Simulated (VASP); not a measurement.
P:

```
CELL_PARAMETERS angstrom
1.65820 -5.24200 0.00000
1.65820 5.24200 0.00000
0.00000 0.00000 4.37930
ATOMIC_POSITIONS crystal
P 0.89838 0.10162 0.08068
P 0.60162 0.39838 0.58068
P 0.10162 0.89838 0.91932
P 0.39838 0.60162 0.41932
```

```yaml
Program: VASP 6.6.1
Task: relaxation of volume and atoms at fixed shape
Functional: PBE
Potentials_or_basis: VASP PAW PBE potentials, release 64 (P)
Cutoff: 600 eV
k_mesh: 7 × 7 × 5
Occupations: fermi-dirac, width 0.05 eV
Spin: no spin polarisation
```

At the start: pressure 1.8 GPa; volume 19.03 Å³/atom.

Q: Where does the relaxation end?

A: Over 7 steps the energy falls by 3.6 meV/atom and the volume is 19.82 Å³/atom (+4.1 %); space group Cmce (No. 64, to 0.1 Å) before and after.

Step by step:
| step | energy change (eV) | largest force (eV/Å) | pressure (GPa) | volume (Å³) |
| --- | --- | --- | --- | --- |
| 1 | 0.0000 | 0.0487 | 1.77 | 76.13 |
| 2 | -0.0062 | 0.2278 | -0.73 | 78.47 |
| 3 | -0.0084 | 0.1364 | 0.09 | 77.66 |
| 4 | -0.0113 | 0.0968 | 0.07 | 78.08 |
| 5 | -0.0139 | 0.0698 | 0.04 | 78.89 |
| 6 | -0.0140 | 0.0761 | 0.03 | 79.02 |
| 7 | -0.0145 | 0.0227 | -0.02 | 79.28 |

Final structure:
```
CELL_PARAMETERS angstrom
1.68076 -5.31332 0.00000
1.68076 5.31332 0.00000
0.00000 0.00000 4.43888
ATOMIC_POSITIONS crystal
P 0.90006 0.09994 0.08301
P 0.59994 0.40006 0.58301
P 0.09994 0.90006 0.91699
P 0.40006 0.59994 0.41699
```

The PBE cell relaxation behind this (4 atoms in its input) took 3.6 min of wall time on one MPI rank of Intel Xeon 8481C. Launch command: `mpirun -np 1 vasp_std > vasp.out`. The host was shared with other jobs, which can slow a run.
